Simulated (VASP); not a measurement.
A run of VASP 6.6.1:

File INCAR:

```
SYSTEM = Mo2N
PREC     = Accurate       ! precision mode
ENCUT    = 520            ! plane-wave cutoff, eV
EDIFF    = 1E-6           ! SCF threshold, eV
ISMEAR   = 0              ! smearing method
SIGMA    = 0.1            ! smearing width, eV
LREAL    = .FALSE.        ! projectors in reciprocal space
LASPH    = .TRUE.         ! aspherical terms in the spheres
NELM     = 120            ! most SCF steps
ALGO     = Normal         ! electronic algorithm
ISIF     = 2              ! what is computed and relaxed
LWAVE    = .FALSE.        ! write WAVECAR
LCHARG   = .TRUE.         ! write CHGCAR
LDIPOL   = .TRUE.       
IDIPOL   = 3            
DIPOL    = 0.5 0.5 0.500
GGA      = PE             ! functional
IVDW     = 12             ! dispersion correction
LELF     = .TRUE.         ! ELF
LVHAR    = .TRUE.       
LVACPOTAV= .TRUE.       
NBANDS   = 24             ! bands
GGA_COMPAT= .FALSE.      
NELMDL   = -8
```

KPOINTS

```
regular mesh
0
G
  18 18 1
  0 0 0
```

POSCAR

```
Mo2N
1.0
    2.9930000000      0.0000000000      0.0000000000
   -1.4965000000      2.5920140335      0.0000000000
    0.0000000000      0.0000000000     30.0000000000
Mo N
2 1
Direct
    0.3333333333      0.6666666667      0.5470166667
    0.6666666667      0.3333333333      0.4529833333
    0.0000000000      0.0000000000      0.5000000000
```

Potentials or basis: VASP PAW PBE potentials, release 64 (Mo_sv, N).

Run with:

```console
$ cat potpaw_PBE.64/Mo_sv/POTCAR potpaw_PBE.64/N/POTCAR > POTCAR
$ mpirun -np 1 vasp_std > vasp.out
```

Hardware: 1 thread of Intel(R) Xeon(R) 6975P-C (Granite Rapids) (shared host).

Problem. How long does it take, and how much memory?

Solution. Run time: 2.8 min on 1 thread of Intel(R) Xeon(R) 6975P-C (Granite Rapids) (shared host), peak memory 0.46 GiB. Counts: scf iterations 26, k points 37.
